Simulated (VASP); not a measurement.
A run of VASP 6.6.1 is set up as follows.

File INCAR:

```
SYSTEM = CoO
PREC     = Accurate       ! precision mode
ENCUT    = 520            ! plane-wave cutoff, eV
EDIFF    = 1E-7           ! SCF threshold, eV
ISMEAR   = 0              ! smearing method
SIGMA    = 0.02           ! smearing width, eV
LREAL    = .False.        ! projectors in reciprocal space
LASPH    = .True.         ! aspherical terms in the spheres
NELM     = 150            ! most SCF steps
ALGO     = Normal         ! electronic algorithm
ISIF     = 2              ! what is computed and relaxed
LWAVE    = .False.        ! write WAVECAR
LCHARG   = .False.        ! write CHGCAR
LMAXMIX  = 4              ! l up to which the mixer works
LDAU     = .True.         ! DFT+U
LDAUTYPE = 2            
LDAUL    = 2 -1           ! shell
LDAUU    = 3.32 0         ! U, eV
LDAUJ    = 0 0          
LDAUPRINT= 1            
GGA      = PE             ! functional
NBANDS   = 14             ! bands
```

KPOINTS

```
Automatic mesh
0
Gamma
  12 12 12
  0 0 0
```

Contents of POSCAR:

```
CoO
1.0
   -1.5278445359      1.5278445359      2.1349801080
    1.5278445359     -1.5278445359      2.1349801080
    1.5278445359      1.5278445359     -2.1349801080
Co O
1 1
Direct
    0.0000000000      0.0000000000      0.0000000000
    0.5000000000      0.5000000000      0.0000000000
```

Potentials or basis: VASP PAW PBE potentials, release 64 (Co, O).

The run is started by

```sh
$ cat potpaw_PBE.64/Co/POTCAR potpaw_PBE.64/O/POTCAR > POTCAR
$ mpirun -np 1 vasp_std > vasp.out
```

**Question.** Estimate the band gap on the k mesh.

**Answer.** Zero (an odd number of electrons rules out a gap without spin polarisation).

**Question.** What does it give for the pressure?

**Answer.** -23.4 GPa.

Eigenvalues of the final occupation matrices:
```tsv
site	spin	trace	eigenvalues
site 1 d	1	3.67	0.38 0.42 0.96 0.96 0.96
site 1 d	2	3.67	0.38 0.42 0.96 0.96 0.96
```

Caveat: the cell stands under tension; an odd number of electrons without spin polarisation forces a metal; a magnetic or distorted state may lie lower; the run has no spin polarisation; U without spin polarisation on a metal has little footing. Spin polarisation is off, so any magnetic state and its effect on volume and gap are missing.

Time and hardware: the PBE+U single point behind this (2 atoms in its input) needed 19 s of wall time on one MPI rank of Intel Xeon 6975P-C (Granite Rapids). The host was shared with other jobs, which can slow a run.
